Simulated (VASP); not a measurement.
## DyMgF: single point with PBE

Crystal: DyMgF.

```
CELL_PARAMETERS angstrom
3.32773 0.00000 0.00000
0.00000 3.57599 0.00000
0.00000 0.00000 10.84050
ATOMIC_POSITIONS crystal
Dy 0.50000 0.50000 0.61666
Dy 0.00000 0.00000 0.38334
Mg 0.50000 0.00000 0.88880
Mg 0.00000 0.50000 0.11120
F 0.00000 0.00000 0.01774
F 0.50000 0.50000 0.98226
```

The cell was generated, and may not be a known phase.

- Program: VASP 6.6.1
- Task: single point
- Functional: PBE
- Potentials or basis: VASP PAW PBE potentials, release 64 (Dy_3, Mg, F), 4f in core
- Cutoff: 600 eV
- k mesh: 6 × 6 × 2
- Occupations: gaussian, width 0.1 eV
- Spin: no spin polarisation
- Dipole correction: no
- Further INCAR settings: ALGO = Normal; EDIFF = 1e-06; NBANDS = 27

```
Pressure               : 0.0 GPa
Largest force          : 0.049 eV/Å
Band gap on the k mesh : zero (bands 18 and 19 overlap by 0.78 eV)
```

Forces on the atoms (eV/Å):
```
Dy   0.000  0.000 -0.001
Dy   0.000  0.000  0.001
Mg   0.000  0.000  0.049
Mg   0.000  0.000 -0.049
F    0.000  0.000 -0.007
F    0.000  0.000  0.007
```

Stress tensor (GPa, compression positive):
```
 0.53  0.00  0.00
 0.00 -0.13  0.00
 0.00  0.00 -0.33
```

Levels at points of the mesh, in eV from the Fermi level:
```csv
k point,band 16,band 17,band 18,band 19,band 20,band 21
"(0.00, 0.00, 0.00)",-2.96,-1.95,-0.98,-0.53,0.75,2.31
"(0.50, 0.00, 0.00)",-1.65,-0.41,-0.41,0.99,0.99,1.27
"(0.00, 0.50, 0.00)",-1.80,-1.18,-1.18,0.68,0.68,1.06
"(0.50, 0.50, 0.00)",-1.31,-0.37,-0.37,1.24,1.24,2.30
"(0.00, 0.00, 0.50)",-3.51,-1.44,-1.00,-0.55,0.77,2.31
"(0.50, 0.00, 0.50)",-1.68,-0.25,-0.25,0.79,0.79,1.27
"(0.00, 0.50, 0.50)",-1.86,-1.07,-1.07,0.63,0.63,1.01
"(0.50, 0.50, 0.50)",-1.29,-0.39,-0.39,1.34,1.34,1.97
```

Run time: 110 s on 1 thread of Intel(R) Xeon(R) Platinum 8488C (Sapphire Rapids) (shared host), peak memory 0.33 GiB.

Caveat: spin-orbit coupling is left out, which moves the levels of the heavy elements; the 4f electrons are frozen in the core, so they carry no moment and show no levels; the run has no spin polarisation. Spin polarisation is off, so any magnetic state and its effect on volume and gap are missing.
